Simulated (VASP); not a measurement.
# BAs (gw) (Imm2) in VASP: a series of runs

BAs (gw) is run at these levels: PBEsol; tasks: single point.

Everything below comes from runs of VASP 6.6.1. Logs are shortened: lines on timing, memory, paths and dates and some standing lists are left out, and cuts for length are marked.

### 1 The cell of the first run

The structure is orthorhombic, space group Imm2 (No. 44). The conventional cell has a = 3.338 Å, b = 3.382 Å, c = 4.720 Å, α = 90.00°, β = 90.00°, γ = 90.00°. Within 2.7 Å of B (site symmetry mm2) lie 4 As at 2.05 to 2.06 Å. As (site symmetry mm2) has 4 B at 2.05 to 2.06 Å within 2.7 Å.

### 2 Single point, PBEsol

Input file INCAR:

```
SYSTEM = BAs
ALGO = Normal
EDIFF = 1E-6
ENCUT = 500
GGA = PS
GGA_COMPAT = .FALSE.
ISIF = 2
ISMEAR = 0
LASPH = .TRUE.
LCHARG = .TRUE.
LELF = .TRUE.
LREAL = .FALSE.
LVHAR = .TRUE.
LWAVE = .FALSE.
NBANDS = 11
NELM = 120
PREC = Accurate
SIGMA = 0.01
```

Input file KPOINTS:

```
k-points
0
G
  4 4 4
  0 0 0
```

Input file POSCAR:

```
BAs
1.0
    0.0157391918      2.3757699106      2.3600307187
    2.3757699106      0.0157391918      2.3600307187
    2.3915091024      2.3915091024      0.0000000000
B As
1 1
Direct
    0.0006691462      0.0006691462     -0.0006691462
    0.2493308538      0.2493308538      0.2506691462
```

Potentials or basis: VASP PAW PBE potentials, release 64 (B, As).

Command:

```bash
> cat potpaw_PBE.64/B/POTCAR potpaw_PBE.64/As/POTCAR > POTCAR
> mpirun -np 1 vasp_std > vasp.out
```

OUTCAR:

```text
SYSTEM = BAs
   EDIFF = 1E-6
   ENCUT = 500
   GGA = PS
   ISIF = 2
   ISMEAR = 0
   LASPH = .TRUE.
   LREAL = .FALSE.
   NELM = 120
   PREC = Accurate

 ion  position               nearest neighbor table
   1  0.001  0.001  0.999-   2 2.05   2 2.05   2 2.06   2 2.06
   2  0.249  0.249  0.251-   1 2.05   1 2.05   1 2.06   1 2.06

  LATTYP: Found a body centered orthorhombic cell.
 ALAT       =     3.3375874501
 B/A-ratio  =     1.0133381245
 C/A-ratio  =     1.4142135623

  Lattice vectors:

 A1 = (   2.3757699106,   0.0157391918,  -2.3600307187)
 A2 = (  -2.3757699106,  -0.0157391918,  -2.3600307187)
 A3 = (   0.0157391918,   2.3757699106,   2.3600307187)

Analysis of symmetry for initial positions (statically):
=====================================================================
 Subroutine PRICEL returns:
 Original cell was already a primitive cell.

 Routine SETGRP: Setting up the symmetry group for a
 body centered orthorhombic supercell.

 Subroutine GETGRP returns: Found  4 space group operations
 (whereof  4 operations were pure point group operations)
 out of a pool of  8 trial point group operations.

The static configuration has the point symmetry C_2v.

Analysis of symmetry for dynamics (positions and initial velocities):
=====================================================================
 Subroutine PRICEL returns:
 Original cell was already a primitive cell.

 Routine SETGRP: Setting up the symmetry group for a
 body centered orthorhombic supercell.

 Subroutine GETGRP returns: Found  4 space group operations
 (whereof  4 operations were pure point group operations)
 out of a pool of  8 trial point group operations.

The dynamic configuration has the point symmetry C_2v.

 Subroutine INISYM returns: Found  4 space group operations
 (whereof  4 operations are pure point group operations),
 and found     1 'primitive' translations

----------------------------------------------------------------------------------------

                                     Primitive cell

  volume of cell :      26.6402

  direct lattice vectors                    reciprocal lattice vectors
     0.015739192  2.375769911  2.360030719    -0.211861649  0.211861649  0.211861649
     2.375769911  0.015739192  2.360030719     0.211861649 -0.211861649  0.211861649
     2.391509102  2.391509102  0.000000000     0.209073007  0.209073007 -0.211861649

  length of vectors
     3.348772220  3.348772220  3.382104607     0.366955140  0.366955140  0.363742221

  position of ions in fractional coordinates (direct lattice)
     0.000669146  0.000669146  0.999330854
     0.249330854  0.249330854  0.250669146

  ion indices of the primitive-cell ions
   primitive index   ion index
                 1           1
                 2           2

----------------------------------------------------------------------------------------

 KPOINTS: k-points

Automatic generation of k-mesh.
 Grid dimensions read from file:
 generate k-points for:    4    4    4

 Generating k-lattice:

  Cartesian coordinates                     Fractional coordinates (reciprocal lattice)
    -0.052965412  0.052965412  0.052965412     0.250000000  0.000000000  0.000000000
     0.052965412 -0.052965412  0.052965412     0.000000000  0.250000000  0.000000000
     0.052268252  0.052268252 -0.052965412     0.000000000  0.000000000  0.250000000

  Length of vectors
     0.091738785  0.091738785  0.090935555

  Shift w.r.t. Gamma in fractional coordinates (k-lattice)
     0.000000000  0.000000000  0.000000000

 Subroutine IBZKPT returns following result:
 ===========================================

 Found     18 irreducible k-points:

 Following reciprocal coordinates:
            Coordinates               Weight
  0.000000  0.000000  0.000000      1.000000
  0.250000 -0.000000  0.000000      4.000000
  0.500000 -0.000000  0.000000      2.000000
  0.250000  0.250000  0.000000      2.000000
  0.500000  0.250000  0.000000      4.000000
 -0.250000  0.250000  0.000000      2.000000
[... 10 lines left out ...]
  0.250000  0.250000  0.500000      2.000000
 -0.250000  0.250000  0.500000      2.000000
   k-points           NKPTS =     18   k-points in BZ     NKDIM =     18   number of bands    NBANDS=     11
   number of dos      NEDOS =    301   number of ions     NIONS =      2
   total plane-waves  NPLWV =  16128
   dimension x,y,z NGX =    24 NGY =   24 NGZ =   28
   dimension x,y,z NGXF=    48 NGYF=   48 NGZF=   56
   ions per type =               1   1
   NGX,Y,Z   is equivalent  to a cutoff of  11.91, 11.91, 13.76 a.u.
   NGXF,Y,Z  is equivalent  to a cutoff of  23.83, 23.83, 27.53 a.u.
 SYSTEM =  BAs
   PREC   = accura    normal or accurate (medium, high low for compatibility)
   ISTART =      0    job   : 0-new  1-cont  2-samecut
   ICHARG =      2    charge: 1-file 2-atom 10-const
   ISPIN  =      1    spin polarized calculation?
   LNONCOLLINEAR =      F non collinear calculations
   LSORBIT =      F    spin-orbit coupling
   LASPH  =      T    aspherical Exc in radial PAW
   ENCUT  =  500.0 eV  36.75 Ry    6.06 a.u.   6.11  6.11  6.17*2*pi/ulx,y,z
   NELM   =    120;   NELMIN=  2; NELMDL= -5     # of ELM steps
   EDIFF  = 0.1E-05   stopping-criterion for ELM
   LREAL  =      F    real-space projection
   EDIFFG = 0.1E-04   stopping-criterion for IOM
   NSW    =      0    number of steps for IOM
   IBRION =     -1    ionic relax: 0-MD 1-quasi-New 2-CG
   NFREE  =      0    steps in history (QN), initial steepest desc. (CG)
   ISIF   =      2    stress and relaxation
   ISYM   =      2    0-nonsym 1-usesym 2-fastsym
   POTIM  = 0.5000    time-step for ionic-motion
   TEBEG  =    0.0;   TEEND  =   0.0 temperature during run
   PSTRESS=    0.0 pullay stress
   NELECT =       8.0000    total number of electrons
   NUPDOWN=      -1.0000    fix difference up-down
   EMIN   =  10.00;   EMAX   =-10.00  energy-range for DOS
   EFERMI =   0.00;   METHOD = LEGACY
   ISMEAR =     0;   SIGMA  =   0.01  broadening in eV -4-tet -1-fermi 0-gaus
   EFERMI_NEDOS =   21; number of points for ismear=-14 and -15
   IALGO  =     38    algorithm
   IMIX   =      4    mixing-type and parameters
     AMIX     =   0.40;   BMIX     =  1.00
     AMIX_MAG =   1.60;   BMIX_MAG =  1.00
  volume/ion in A,a.u.               =      13.32        89.89
  Fermi-wavevector in a.u.,A,eV,Ry     =   1.096291  2.071689 16.352205  1.201853
  Thomas-Fermi vector in A             =   2.232630
   LORBIT       =      0    0 simple, 1 ext, 2 COOP (PROOUT), +10 PAW based schemes
   GGA     = PS    functional components
   LHFCALC =     F    Hartree Fock is set to
   AEXX    =    0.0000 exact exchange contribution
   IVDW    =     0    specifies the selected vdW correction
   LEPSILON=     F    determine dielectric tensor
   LRPA    =     F    only Hartree local field effects (RPA)
 non-spin polarized calculation
 Gauss-broadening in eV      SIGMA  =   0.01
  energy-cutoff  :      500.00
  volume of cell :       26.64
 maximum number of plane-waves:       692
   NGX = 13   NGY = 13   NGZ = 13

 number of electron       8.0000001 magnetization

 Free energy of the ion-electron system (eV)
  ---------------------------------------------------
  ext. energy  EPLUGINS =         0.00000000
  ---------------------------------------------------
  free energy    TOTEN  =       -12.00732881 eV

  energy without entropy =      -12.00732881  energy(sigma->0) =      -12.00732881

 E-fermi :   6.4431     XC(G=0): -10.8107

 val. band max:        6.3791656068   @ k =   0.0000   0.0000   0.0000
 cond. band min:       7.4176681299   @ k =   0.5000   0.5000   0.0000
 fundamental gap:      1.0385025230
 Fermi energy:         6.4430560616

 k-point     1 :       0.0000    0.0000    0.0000
  band No.  band energies     occupation
      1      -9.3231      2.00000
      2       6.2589      2.00000
      3       6.3769      2.00000
      4       6.3792      2.00000
      5       9.5026      0.00000
      6       9.5446      0.00000
      7       9.7045      0.00000
      8      11.3271      0.00000
      9      15.7827      0.00000
     10      19.2463      0.00000
     11      19.4262      0.00000

 k-point     2 :       0.2500   -0.0000    0.0000
  band No.  band energies     occupation
      1      -8.2838      2.00000
      2       1.3419      2.00000
      3       5.0537      2.00000
      4       5.1696      2.00000
      5       9.3889      0.00000
      6      10.9163      0.00000
      7      11.0324      0.00000
      8      14.3523      0.00000
      9      17.3904      0.00000
     10      17.5045      0.00000
     11      17.6033      0.00000

 k-point     3 :       0.5000   -0.0000    0.0000
  band No.  band energies     occupation
      1      -6.3032      2.00000
      2      -2.6710      2.00000
      3       4.3616      2.00000
      4       4.4757      2.00000
      5       9.0196      0.00000
      6      10.9652      0.00000
      7      11.1054      0.00000
      8      15.0255      0.00000
      9      19.0814      0.00000
     10      20.9236      0.00000
     11      21.1279      0.00000

 k-point     4 :       0.2500    0.2500    0.0000
  band No.  band energies     occupation
      1      -7.9321      2.00000
      2       2.2677      2.00000
      3       3.4081      2.00000
      4       3.6030      2.00000
      5       7.8307      0.00000
      6      10.7871      0.00000
      7      13.8045      0.00000
      8      13.8505      0.00000
      9      16.8018      0.00000
     10      20.2519      0.00000
     11      20.7743      0.00000

 k-point     5 :       0.5000    0.2500    0.0000
  band No.  band energies     occupation
      1      -5.9068      2.00000
      2      -1.4904      2.00000
      3       1.4775      2.00000
      4       2.9233      2.00000
      5       8.4463      0.00000
      6      12.2870      0.00000
      7      14.0878      0.00000
      8      14.2619      0.00000
      9      18.4040      0.00000
     10      21.3607      0.00000
     11      22.2482      0.00000
[... 127 lines left out ...]
 k-point    15 :       0.2500    0.0000    0.5000
  band No.  band energies     occupation
      1      -5.9856      2.00000
      2      -1.5129      2.00000
      3       1.4465      2.00000
      4       3.0903      2.00000
      5       8.6502      0.00000
      6      12.2459      0.00000
      7      14.1972      0.00000
      8      14.3555      0.00000
      9      18.2952      0.00000
     10      21.3199      0.00000
     11      22.1870      0.00000

 k-point    16 :       0.5000   -0.0000    0.5000
  band No.  band energies     occupation
      1      -5.0232      2.00000
      2      -2.3508      2.00000
      3       2.1417      2.00000
      4       2.1532      2.00000
      5       7.6366      0.00000
      6       7.6500      0.00000
      7      17.8210      0.00000
      8      17.9390      0.00000
      9      19.3214      0.00000
     10      23.7711      0.00000
     11      24.3054      0.00000

 k-point    17 :       0.2500    0.2500    0.5000
  band No.  band energies     occupation
      1      -6.7827      2.00000
      2      -0.3783      2.00000
      3       1.0740      2.00000
      4       4.3303      2.00000
      5       9.8575      0.00000
      6      12.5417      0.00000
      7      13.4152      0.00000
      8      13.9334      0.00000
      9      16.7408      0.00000
     10      18.2466      0.00000
     11      22.0134      0.00000

 k-point    18 :      -0.2500    0.2500    0.5000
  band No.  band energies     occupation
      1      -4.8405      2.00000
      2      -1.8327      2.00000
      3       0.6313      2.00000
      4       0.9273      2.00000
      5      11.5502      0.00000
      6      12.4281      0.00000
      7      13.1107      0.00000
      8      13.5584      0.00000
      9      18.6628      0.00000
     10      21.9565      0.00000
     11      22.0471      0.00000

------------------------ aborting loop because EDIFF is reached ----------------------------------------

  FORCE on cell =-STRESS in cart. coord.  units (eV):
  Direction    XX          YY          ZZ          XY          YZ          ZX
  --------------------------------------------------------------------------------------
  -------------------------------------------------------------------------------------
  Total        0.6069383      0.6069383      0.8217518     -0.3303632      0.0000000     -0.0000000
  in kB       36.5020914     36.5020914     49.4212695    -19.8684930      0.0000000     -0.0000000
  external PRESSURE =      40.8084841 kB  Pullay stress =       0.0000000 kB

 VOLUME and BASIS-vectors are now :
 -----------------------------------------------------------------------------
  energy-cutoff  :      500.00
  volume of cell :       26.64
      direct lattice vectors                 reciprocal lattice vectors
     0.015739192  2.375769911  2.360030719    -0.211861649  0.211861649  0.211861649
     2.375769911  0.015739192  2.360030719     0.211861649 -0.211861649  0.211861649
     2.391509102  2.391509102  0.000000000     0.209073007  0.209073007 -0.211861649

 POSITION                                       TOTAL-FORCE (eV/Angst)
 -----------------------------------------------------------------------------------
      2.39151      2.39151      0.00316         0.000000      0.000000     -0.003297
      1.19575      1.19575      1.17686        -0.000000     -0.000000      0.003297
 -----------------------------------------------------------------------------------
    total drift:                                0.000000      0.000000     -0.000176

  FREE ENERGIE OF THE ION-ELECTRON SYSTEM (eV)
  ---------------------------------------------------
  free  energy   TOTEN  =       -12.0073288053 eV

  energy  without entropy=      -12.0073288053  energy(sigma->0) =      -12.00732881
```

It took 5.5 s on 1 thread of Intel Xeon 6975P-C, shared host; peak memory 0.14 GiB.

Results:

| Quantity | Value |
| --- | --- |
| Free energy | -12.0073 eV |
| Pressure | 4.1 GPa |
| Largest force | 0.003 eV/Å |
| Band gap on the k mesh | 1.04 eV, indirect (least direct gap 3.12 eV) |

Forces on the atoms (eV/Å):
```
B    0.000  0.000 -0.003
As   0.000  0.000  0.003
```

Stress tensor (GPa, compression positive):
```
 3.65 -1.99  0.00
-1.99  3.65  0.00
 0.00  0.00  4.94
```

Caveat: the k points lie up to 0.58 Å⁻¹ apart; the PAW data sets were made with another functional, which shifts forces and pressure a little. A k mesh can miss the band edges.

### 3 Single point, PBEsol

Input file INCAR:

```
PREC = Accurate ; ENCUT = 500
EDIFF = 1E-6 ; ISMEAR = 0
SIGMA = 0.01 ; LREAL = False
LASPH = True ; NELM = 120
ALGO = Normal ; ISIF = 2
LWAVE = False ; LCHARG = False
GGA = PS ; NBANDS = 11
GGA_COMPAT = False
```

Input file KPOINTS:

```
regular mesh
0
Gamma
  4 4 4
```

POSCAR is that of step 2.

Potentials or basis: VASP PAW PBE potentials, release 64 (B, As).

Command:

```bash
> cat potpaw_PBE.64/B/POTCAR potpaw_PBE.64/As/POTCAR > POTCAR
> mpirun -np 1 vasp_std > vasp.out
```

It took 4.7 s on 1 thread of Intel Xeon 6975P-C, shared host; peak memory 0.14 GiB.

The run converged. Its results:

| Quantity | Value |
| --- | --- |
| Free energy | -12.0073 eV |
| Pressure | 4.1 GPa |
| Largest force | 0.003 eV/Å |
| Band gap on the k mesh | 1.04 eV, indirect (least direct gap 3.12 eV) |

Forces on the atoms (eV/Å):
```
B    0.000  0.000 -0.003
As   0.000  0.000  0.003
```

Stress tensor (GPa, compression positive):
```
 3.65 -1.99  0.00
-1.99  3.65  0.00
 0.00  0.00  4.94
```

Levels at points of the mesh, in eV from the valence-band top:
| k point | band 2 | band 3 | band 4 | band 5 | band 6 | band 7 |
| --- | --- | --- | --- | --- | --- | --- |
| (0.00, 0.00, 0.00) | -0.12 | 0.00 | 0.00 | 3.12 | 3.17 | 3.33 |
| (0.50, 0.00, 0.00) | -9.05 | -2.02 | -1.90 | 2.64 | 4.59 | 4.73 |
| (0.50, 0.50, 0.00) | -8.67 | -4.40 | -4.19 | 1.04 | 1.33 | 11.48 |
| (0.00, 0.00, 0.50) | -9.07 | -1.89 | -1.85 | 2.83 | 4.72 | 4.74 |
| (0.50, 0.00, 0.50) | -8.73 | -4.24 | -4.23 | 1.26 | 1.27 | 11.44 |

Caveat: the k points lie up to 0.58 Å⁻¹ apart; the PAW data sets were made with another functional, which shifts forces and pressure a little.
